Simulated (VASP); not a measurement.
# InSe (C2/m) in VASP: single point with PBEsol

Aim: the single point of InSe with PBEsol.

Program: VASP 6.6.1. These are calculated values, not measurements. Logs are shortened: lines on timing, memory, paths and dates and some standing lists are left out, and cuts for length are marked.

### Step 1. The cell of the first run

Symmetry: C2/m, No. 12, monoclinic system. Conventional cell: a = 11.750 Å, b = 4.111 Å, c = 4.564 Å, α = 90.00°, β = 110.64°, γ = 90.00°. In (site symmetry m) has 5 Se at 2.67 to 3.56 Å and 3 In at 2.79 to 3.73 Å within 3.8 Å. Within 3.6 Å of Se (site symmetry m) lie 5 In at 2.67 to 3.56 Å and 3 Se at 3.40 to 3.58 Å.

### Step 2. Single point, PBEsol

File INCAR:

```
PREC = Accurate
ENCUT = 520
EDIFF = 1E-7
ISMEAR = 0
SIGMA = 0.02
LREAL = False
LASPH = True
NELM = 100
ALGO = Normal
ISIF = 2
LWAVE = False
LCHARG = True
GGA = PS
LELF = True
LVHAR = True
NBANDS = 48
```

File KPOINTS:

```
Automatic mesh
0
Gamma
  4 8 6
```

File POSCAR:

```
InSe
1.0
   11.7498576943      0.0000000000      0.0000000000
    0.0000000000      4.1105484928      0.0000000000
   -1.6089683994      0.0000000000      4.2706420102
In Se
4 4
Direct
    0.3858026590      0.5000000000      0.0290539297
    0.1141973410      0.0000000000      0.9709460703
    0.8858026590      0.0000000000      0.0290539297
    0.6141973410      0.5000000000      0.9709460703
    0.1547212206      0.5000000000      0.6374867745
    0.3452787794      0.0000000000      0.3625132255
    0.6547212206      0.0000000000      0.6374867745
    0.8452787794      0.5000000000      0.3625132255
```

Potentials or basis: VASP PAW PBE potentials, release 64 (In_d, Se).

Run with:

```bash
$ cat potpaw_PBE.64/In_d/POTCAR potpaw_PBE.64/Se/POTCAR > POTCAR
$ mpirun -np 1 vasp_std > vasp.out
```

OUTCAR:

```text
PREC = Accurate
   ENCUT = 520
   EDIFF = 1E-7
   ISMEAR = 0
   LREAL = False
   LASPH = True
   NELM = 100
   ISIF = 2
   GGA = PS

 ion  position               nearest neighbor table
   1  0.386  0.500  0.029-   5 2.67   6 2.70   6 2.70   4 2.79   2 3.73   2 3.73
   2  0.114  0.000  0.971-   6 2.67   5 2.70   5 2.70   3 2.79   1 3.73   1 3.73
   3  0.886  0.000  0.029-   7 2.67   8 2.70   8 2.70   2 2.79   4 3.73   4 3.73
   4  0.614  0.500  0.971-   8 2.67   7 2.70   7 2.70   1 2.79   3 3.73   3 3.73
   5  0.155  0.500  0.637-   1 2.67   2 2.70   2 2.70
   6  0.345  0.000  0.363-   2 2.67   1 2.70   1 2.70
   7  0.655  0.000  0.637-   3 2.67   4 2.70   4 2.70
   8  0.845  0.500  0.363-   4 2.67   3 2.70   3 2.70

  LATTYP: Found a simple monoclinic cell.
 ALAT       =     4.5636786137
 B/A-ratio  =     0.9007094585
 C/A-ratio  =     2.4110932850
 COS(beta)  =    -0.0382747311

  Lattice vectors:

 A1 = (  -1.6089683994,   0.0000000000,   4.2706420102)
 A2 = (   0.0000000000,   4.1105484928,   0.0000000000)
 A3 = ( -10.1408892949,   0.0000000000,  -4.2706420102)

Analysis of symmetry for initial positions (statically):
=====================================================================
 Subroutine PRICEL returns following result:

  LATTYP: Found a base centered monoclinic cell.
 ALAT       =    11.7498576943
 B/A-ratio  =     0.3498381512
 C/A-ratio  =     0.3884028839
 COS(beta)  =    -0.3525595327

  Lattice vectors:

 A1 = (   5.8749288471,  -2.0552742464,   0.0000000000)
 A2 = (   5.8749288471,   2.0552742464,   0.0000000000)
 A3 = (  -1.6089683994,   0.0000000000,   4.2706420102)

   2 primitive cells build up your supercell.

 Routine SETGRP: Setting up the symmetry group for a
 simple monoclinic supercell.

 Subroutine GETGRP returns: Found  4 space group operations
 (whereof  4 operations were pure point group operations)
 out of a pool of  4 trial point group operations.

The static configuration has the point symmetry C_2h.

Analysis of symmetry for dynamics (positions and initial velocities):
=====================================================================
 Subroutine PRICEL returns following result:

  LATTYP: Found a base centered monoclinic cell.
 ALAT       =    11.7498576943
 B/A-ratio  =     0.3498381512
 C/A-ratio  =     0.3884028839
 COS(beta)  =    -0.3525595327

  Lattice vectors:

 A1 = (   5.8749288471,  -2.0552742464,   0.0000000000)
 A2 = (   5.8749288471,   2.0552742464,   0.0000000000)
 A3 = (  -1.6089683994,   0.0000000000,   4.2706420102)

   2 primitive cells build up your supercell.

 Routine SETGRP: Setting up the symmetry group for a
 simple monoclinic supercell.

 Subroutine GETGRP returns: Found  4 space group operations
 (whereof  4 operations were pure point group operations)
 out of a pool of  4 trial point group operations.

The dynamic configuration has the point symmetry C_2h.

 Subroutine INISYM returns: Found  4 space group operations
 (whereof  4 operations are pure point group operations),
 and found     2 'primitive' translations

----------------------------------------------------------------------------------------

                                     Primitive cell

  volume of cell :     103.1325

  direct lattice vectors                    reciprocal lattice vectors
     5.874928847 -2.055274246  0.000000000     0.085107414 -0.243276536  0.032064298
     5.874928847  2.055274246  0.000000000     0.085107414  0.243276536  0.032064298
    -1.608968399  0.000000000  4.270642010     0.000000000  0.000000000  0.234156831

  length of vectors
     6.224061470  6.224061470  4.563678614     0.259720743  0.259720743  0.234156831

  position of ions in fractional coordinates (direct lattice)
     0.885802659  0.885802659  0.029053930
     0.114197341  0.114197341  0.970946070
     0.654721221  0.654721221  0.637486774
     0.345278779  0.345278779  0.362513226

  ion indices of the primitive-cell ions
   primitive index   ion index
                 1           1
                 2           4
                 3           5
                 4           8

----------------------------------------------------------------------------------------

 KPOINTS: Automatic mesh

Automatic generation of k-mesh.
 Grid dimensions read from file:
 generate k-points for:    4    8    6

 Generating k-lattice:

  Cartesian coordinates                     Fractional coordinates (reciprocal lattice)
     0.021276853  0.000000000  0.008016075     0.250000000  0.000000000  0.000000000
     0.000000000  0.030409567  0.000000000     0.000000000  0.125000000  0.000000000
     0.000000000  0.000000000  0.039026139     0.000000000  0.000000000  0.166666667

  Length of vectors
     0.022736797  0.030409567  0.039026139

  Shift w.r.t. Gamma in fractional coordinates (k-lattice)
     0.000000000  0.000000000  0.000000000

 Subroutine IBZKPT returns following result:
 ===========================================

 Found     70 irreducible k-points:

 Following reciprocal coordinates:
            Coordinates               Weight
  0.000000  0.000000  0.000000      1.000000
  0.250000  0.000000  0.000000      2.000000
  0.500000  0.000000  0.000000      1.000000
  0.000000  0.125000  0.000000      2.000000
  0.250000  0.125000  0.000000      4.000000
  0.500000  0.125000  0.000000      2.000000
[... 16 lines left out ...]
 -0.250000  0.125000  0.166667      4.000000
  0.000000  0.250000  0.166667      4.000000
 [... further k-points ...]
   k-points           NKPTS =     70   k-points in BZ     NKDIM =     70   number of bands    NBANDS=     48
   number of dos      NEDOS =    301   number of ions     NIONS =      8
   total plane-waves  NPLWV = 103680
   dimension x,y,z NGX =    90 NGY =   32 NGZ =   36
   dimension x,y,z NGXF=   180 NGYF=   64 NGZF=   72
   ions per type =               4   4
   NGX,Y,Z   is equivalent  to a cutoff of  12.73, 12.94, 13.11 a.u.
   NGXF,Y,Z  is equivalent  to a cutoff of  25.47, 25.88, 26.23 a.u.
 SYSTEM =  unknown system
   PREC   = accura    normal or accurate (medium, high low for compatibility)
   ISTART =      0    job   : 0-new  1-cont  2-samecut
   ICHARG =      2    charge: 1-file 2-atom 10-const
   ISPIN  =      1    spin polarized calculation?
   LNONCOLLINEAR =      F non collinear calculations
   LSORBIT =      F    spin-orbit coupling
   LASPH  =      T    aspherical Exc in radial PAW
   ENCUT  =  520.0 eV  38.22 Ry    6.18 a.u.  21.85  7.64  8.49*2*pi/ulx,y,z
   NELM   =    100;   NELMIN=  2; NELMDL= -5     # of ELM steps
   EDIFF  = 0.1E-06   stopping-criterion for ELM
   LREAL  =      F    real-space projection
   EDIFFG = 0.1E-05   stopping-criterion for IOM
   NSW    =      0    number of steps for IOM
   IBRION =     -1    ionic relax: 0-MD 1-quasi-New 2-CG
   NFREE  =      0    steps in history (QN), initial steepest desc. (CG)
   ISIF   =      2    stress and relaxation
   ISYM   =      2    0-nonsym 1-usesym 2-fastsym
   POTIM  = 0.5000    time-step for ionic-motion
   TEBEG  =    0.0;   TEEND  =   0.0 temperature during run
   PSTRESS=    0.0 pullay stress
   NELECT =      76.0000    total number of electrons
   NUPDOWN=      -1.0000    fix difference up-down
   EMIN   =  10.00;   EMAX   =-10.00  energy-range for DOS
   EFERMI =   0.00;   METHOD = LEGACY
   ISMEAR =     0;   SIGMA  =   0.02  broadening in eV -4-tet -1-fermi 0-gaus
   EFERMI_NEDOS =   21; number of points for ismear=-14 and -15
   IALGO  =     38    algorithm
   IMIX   =      4    mixing-type and parameters
     AMIX     =   0.40;   BMIX     =  1.00
     AMIX_MAG =   1.60;   BMIX_MAG =  1.00
  volume/ion in A,a.u.               =      25.78       173.99
  Fermi-wavevector in a.u.,A,eV,Ry     =   1.173647  2.217871 18.741310  1.377447
  Thomas-Fermi vector in A             =   2.310057
   LORBIT       =      0    0 simple, 1 ext, 2 COOP (PROOUT), +10 PAW based schemes
   GGA     = PS    functional components
   LHFCALC =     F    Hartree Fock is set to
   AEXX    =    0.0000 exact exchange contribution
   IVDW    =     0    specifies the selected vdW correction
   LEPSILON=     F    determine dielectric tensor
   LRPA    =     F    only Hartree local field effects (RPA)
 non-spin polarized calculation
 Gauss-broadening in eV      SIGMA  =   0.02
  energy-cutoff  :      520.00
  volume of cell :      206.27
 maximum number of plane-waves:      5606
 NGX is ok and might be reduce to    90

 number of electron      75.9999993 magnetization

 Free energy of the ion-electron system (eV)
  ---------------------------------------------------
  ext. energy  EPLUGINS =         0.00000000
  ---------------------------------------------------
  free energy    TOTEN  =       -31.10466222 eV

  energy without entropy =      -31.10466222  energy(sigma->0) =      -31.10466222

 E-fermi :   5.0878     XC(G=0):  -9.8218

 val. band max:        4.9598492775   @ k =   0.5000   0.0000   0.3333
 cond. band min:       5.6472422286   @ k =   0.2500   0.0000   0.0000
 fundamental gap:      0.6873929512
 Fermi energy:         5.0878208920

 k-point     1 :       0.0000    0.0000    0.0000
  band No.  band energies     occupation
      1      -9.6994      2.00000
      2      -9.6831      2.00000
      3      -9.5750      2.00000
      4      -9.4306      2.00000
      5      -9.4215      2.00000
      6      -9.4001      2.00000
[... 40 lines left out ...]
     47      10.1104      0.00000
     48      10.3452      0.00000

 k-point     2 :       0.2500    0.0000    0.0000
  band No.  band energies     occupation
      1      -9.6969      2.00000
      2      -9.6853      2.00000
      3      -9.5643      2.00000
      4      -9.4799      2.00000
      5      -9.4125      2.00000
      6      -9.3601      2.00000
[... 1114 lines left out ...]
 k-point    24 :       0.0000    0.2500    0.1667
  band No.  band energies     occupation
      1      -9.6993      2.00000
      2      -9.6726      2.00000
      3      -9.5823      2.00000
      4      -9.4908      2.00000
      5      -9.4825      2.00000
      6      -9.4720      2.00000
[... 40 lines left out ...]
     47       9.6631      0.00000
     48      10.0877      0.00000

 [... further k-points ...]

------------------------ aborting loop because EDIFF is reached ----------------------------------------

  FORCE on cell =-STRESS in cart. coord.  units (eV):
  Direction    XX          YY          ZZ          XY          YZ          ZX
  --------------------------------------------------------------------------------------
  -------------------------------------------------------------------------------------
  Total        0.0722894      0.1046400      0.0818392      0.0000000      0.0000000      0.0086611
  in kB        0.5615125      0.8127986      0.6356916      0.0000000      0.0000000      0.0672755
  external PRESSURE =       0.6700009 kB  Pullay stress =       0.0000000 kB

 VOLUME and BASIS-vectors are now :
 -----------------------------------------------------------------------------
  energy-cutoff  :      520.00
  volume of cell :      206.27
      direct lattice vectors                 reciprocal lattice vectors
    11.749857694  0.000000000  0.000000000     0.085107414  0.000000000  0.032064298
     0.000000000  4.110548493  0.000000000     0.000000000  0.243276536  0.000000000
    -1.608968399  0.000000000  4.270642010     0.000000000  0.000000000  0.234156831

 POSITION                                       TOTAL-FORCE (eV/Angst)
 -----------------------------------------------------------------------------------
      4.48638      2.05527      0.12408         0.017358      0.000000     -0.004024
     -0.22042      0.00000      4.14656        -0.017358      0.000000      0.004024
     10.36131      0.00000      0.12408         0.017358      0.000000     -0.004024
      5.65451      2.05527      4.14656        -0.017358     -0.000000      0.004024
      0.79226      2.05527      2.72248         0.000066      0.000000     -0.016368
      3.47370      0.00000      1.54816        -0.000066      0.000000      0.016368
      6.66719      0.00000      2.72248         0.000066     -0.000000     -0.016368
      9.34863      2.05527      1.54816        -0.000066     -0.000000      0.016368
 -----------------------------------------------------------------------------------
    total drift:                               -0.000000     -0.000000      0.000000

  FREE ENERGIE OF THE ION-ELECTRON SYSTEM (eV)
  ---------------------------------------------------
  free  energy   TOTEN  =       -31.1046622161 eV

  energy  without entropy=      -31.1046622161  energy(sigma->0) =      -31.10466222
```

Wall time 15 min (1 thread of Intel Xeon (Emerald Rapids), shared host); peak memory 0.67 GiB.

What came out:

| Property | Result |
| --- | --- |
| Free energy | -31.1047 eV |
| Pressure | 0.1 GPa |
| Largest force | 0.018 eV/Å |
| Band gap on the k mesh | 0.69 eV |

Forces in eV/Å, atoms in the order of the input:
```
In   0.017  0.000 -0.004
In  -0.017  0.000  0.004
In   0.017  0.000 -0.004
In  -0.017  0.000  0.004
Se   0.000  0.000 -0.016
Se   0.000  0.000  0.016
Se   0.000  0.000 -0.016
Se   0.000  0.000  0.016
```

Caveat: the PAW data sets were made with another functional, which shifts forces and pressure a little; spin-orbit coupling is left out, which moves the levels of the heavy elements.
